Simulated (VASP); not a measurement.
CuO:

```
Cu O
1.0
     2.34160   -1.71440    0.00000
     2.34160    1.71440    0.00000
    -0.82974    0.00000    5.06215
Cu O
2 2
Direct
  0.00000 0.50000 0.00000
  0.50000 0.00000 0.50000
  0.57190 0.42810 0.25000
  0.42810 0.57190 0.75000
```

Base run:

```yaml
Program: VASP 6.6.1
Functional: PBE
Potentials_or_basis: VASP PAW PBE potentials, release 64 (Cu, O)
Cutoff: 520 eV
k_mesh: 8 × 8 × 5
Occupations: fermi-dirac, width 0.1 eV
Spin: collinear spin
Starting_moments: "[1.0, 1.0, 0.0, 0.0] μB"
Hubbard_terms: Cu d U = 6.1 eV
```

Its results: band gap on the k mesh 0.69 eV (least direct gap 0.74 eV); pressure 3.9 GPa; largest force 0.127 eV/Å.

Question: The run is repeated on the same cell with these changes: spin from collinear spin to no spin polarisation; further incar settings from ALGO = Normal; EDIFF = 1e-06; NBANDS = 29 to ALGO = Normal; EDIFF = 1e-06; NBANDS = 25. What comes out?

Answer: Band gap on the k mesh zero (bands 17 and 18 overlap by 0.67 eV); pressure 2.4 GPa; largest force 0.050 eV/Å.

Caveats: the cell stands under pressure (at least some runs); semilocal functionals underestimate gaps, and a narrow one can read as zero (at least some runs); U without spin polarisation on a metal has little footing (at least some runs).

A k mesh can miss the band edges.

Cost: of two timed runs behind this (PBE+U single point; inputs of 4 atoms), the shorter took 46 s of wall time and the longer 2.1 min, on one MPI rank of virtual AMD Turin. Launch command: `mpirun -np 1 vasp_std > vasp.out`. The hosts were shared with other jobs, which can slow a run.
